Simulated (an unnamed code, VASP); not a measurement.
# BaTiO3: VASP beside the unnamed code

```
Ba Ti O
1.0
     2.82767    1.63255    2.27138
    -2.82767    1.63255    2.27138
     0.00000   -3.26511    2.27138
Ba Ti O
1 1 3
Direct
  0.99970 0.99970 0.99970
  0.49009 0.49009 0.49009
  0.50875 0.50875 0.01401
  0.01401 0.50875 0.50875
  0.50875 0.01401 0.50875
```

Change from the starting cell: z stretched by -2 %, ions relaxed.

Alike in both runs: functional PBE; k mesh 8 × 8 × 8; occupations fermi-dirac, width 0.02 eV; no spin polarisation.

The unnamed code relaxed the structure, and its values are those at the end. VASP's run is a single point on that final structure, the one shown.

|  | VASP | unnamed code |
| --- | --- | --- |
| version | VASP 6.6.1 | unnamed code |
| potentials or method | VASP PAW PBE potentials, release 64 (Ba_sv, Ti_sv, O_h) | plane-wave PAW, scalar-relativistic |
| plane-wave cutoff (eV) | 1340 | 420 |
| valence electrons in the cell | 40 | 40 |

```tsv
	VASP	unnamed code	unnamed code less VASP
gap on the k mesh at the Fermi level (eV)	2.15	2.21	+0.052
pressure (GPa)	8.9	7.2	-1.74
rms of the force components (eV/Å)	0.014	0.001	-0.0129
```

With one functional, cell and mesh, what is left measures potentials, basis and numerics. The unnamed code's warnings: stress scf threshold loose.

Neither program's run includes spin-orbit coupling.

Time and hardware:

|  | VASP | unnamed code |
| --- | --- | --- |
| wall time | not given | 136 s |
| run on | 1 core | 1 thread |
| processor | Intel Xeon 6975P-C (Granite Rapids) | Intel Xeon at 2.5 GHz (Skylake/Cascade Lake) |
| launch command | `mpirun -np 1 vasp_std > vasp.out` | `dft run input.yaml --threads 1 --pin off --max-ram 3072MiB --backend cpu --events-out ev --progress --plain --runs-dir out` |

Each run was timed once on a host shared with other jobs, which can slow it. The unnamed code's time covers its whole relaxation, of 8 steps. The unnamed code was a development build. These times show the scale of the cost.
